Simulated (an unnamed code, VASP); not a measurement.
**Two plane-wave programs on LiNbO3**

File INCAR:

```
SYSTEM = LiNbO3
PREC = Accurate
ENCUT = 520
EDIFF = 1E-7
ISMEAR = 0
SIGMA = 0.05
LREAL = .FALSE.
LASPH = .TRUE.
NELM = 80
ALGO = Normal
ISIF = 2
LWAVE = .FALSE.
LCHARG = .FALSE.
GGA = PE
NBANDS = 45
```

The input KPOINTS:

```
regular mesh
0
G
  6 6 6
  0 0 0
```

Contents of POSCAR:

```
LiNbO3
1.0
    2.5948427099      1.7228531076      4.6721811297
   -2.5948427099      1.7228531076      4.6721811297
    0.0000000000     -3.4457062152      4.6721811297
Li Nb O
2 2 6
Direct
    0.2816289705      0.2816289705      0.2816289705
    0.7816289705      0.7816289705      0.7816289705
    0.0004207091      0.0004207091      0.0004207091
    0.5004207091      0.5004207091      0.5004207091
    0.1105883052      0.3579662670      0.7210657481
    0.7210657481      0.1105883052      0.3579662670
    0.3579662670      0.7210657481      0.1105883052
    0.2210657481      0.8579662670      0.6105883052
    0.8579662670      0.6105883052      0.2210657481
    0.6105883052      0.2210657481      0.8579662670
```

Input for the unnamed code:

```yaml
crystal:
  lattice:
    - [2.5948427099, 1.7228531076, 4.6721811297]
    - [-2.5948427099, 1.7228531076, 4.6721811297]
    - [0.0, -3.4457062152, 4.6721811297]
  atoms:
    - { symbol: Li, position: [0.2816289705, 0.2816289705, 0.2816289705] }
    - { symbol: Li, position: [0.7816289705, 0.7816289705, 0.7816289705] }
    - { symbol: Nb, position: [0.0004207091, 0.0004207091, 0.0004207091] }
    - { symbol: Nb, position: [0.5004207091, 0.5004207091, 0.5004207091] }
    - { symbol: O, position: [0.1105883052, 0.357966267, 0.7210657481] }
    - { symbol: O, position: [0.7210657481, 0.1105883052, 0.357966267] }
    - { symbol: O, position: [0.357966267, 0.7210657481, 0.1105883052] }
    - { symbol: O, position: [0.2210657481, 0.857966267, 0.6105883052] }
    - { symbol: O, position: [0.857966267, 0.6105883052, 0.2210657481] }
    - { symbol: O, position: [0.6105883052, 0.2210657481, 0.857966267] }
basis:
  ecutwfc: 420
kpoints:
  mp_grid: { grid: [6, 6, 6] }
hamiltonian:
  xc: pbe
scf:
  occupations: { method: gaussian, width: 0.05 }
output:
  forces: true
  stress: true
  eigenvalues: true
```

Change from the starting cell: strain +0.1500 x Voigt [0, 1, 0, 0, 0, 0], atoms carried along.

Alike in both runs: task single point; functional PBE; k mesh 6 × 6 × 6; occupations gaussian, width 0.05 eV; no spin polarisation.

|  | VASP | unnamed code |
| --- | --- | --- |
| version | VASP 6.6.1 | unnamed code |
| potentials or method | VASP PAW PBE potentials, release 64 (Li_sv, Nb_sv, O), cutoff 520 eV | scalar-relativistic, plane waves, PAW |
| valence electrons in the cell | 68 | 68 |

The unnamed code gave:

| Item | Value |
| --- | --- |
| gap on the k mesh at the Fermi level (eV) | 2.48 |
| least direct gap on the mesh (eV) | 2.54 |
| rms of the force components (eV/Å) | 0.798 |

**Question.** Which values does VASP return?

**Answer.** gap on the k mesh at the Fermi level (eV): 2.47; least direct gap on the mesh (eV): 2.53; rms of the force components (eV/Å): 0.798.

Atom by atom the forces differ by 0.007 eV/Å (rms over components).

Noted on VASP's run: the cutoff is short for stress, so the pressure is rough.

Time and hardware:

|  | unnamed code | VASP |
| --- | --- | --- |
| wall time | 35 s | not given |
| run on | 2 threads | 1 core |
| processor | Intel Xeon at 2.5 GHz (Skylake/Cascade Lake) | Intel Xeon 8259CL |
| launch command | `dft run input.yaml --threads 2 --pin off --max-ram 5120MiB --backend cpu --events-out ev --progress --plain --runs-dir out` | `mpirun -np 1 vasp_std > vasp.out` |

Each run was timed once on a shared host, so it is rough. A run may also have computed things that aren't shown. The unnamed code was a development build. These times show the scale of the cost.
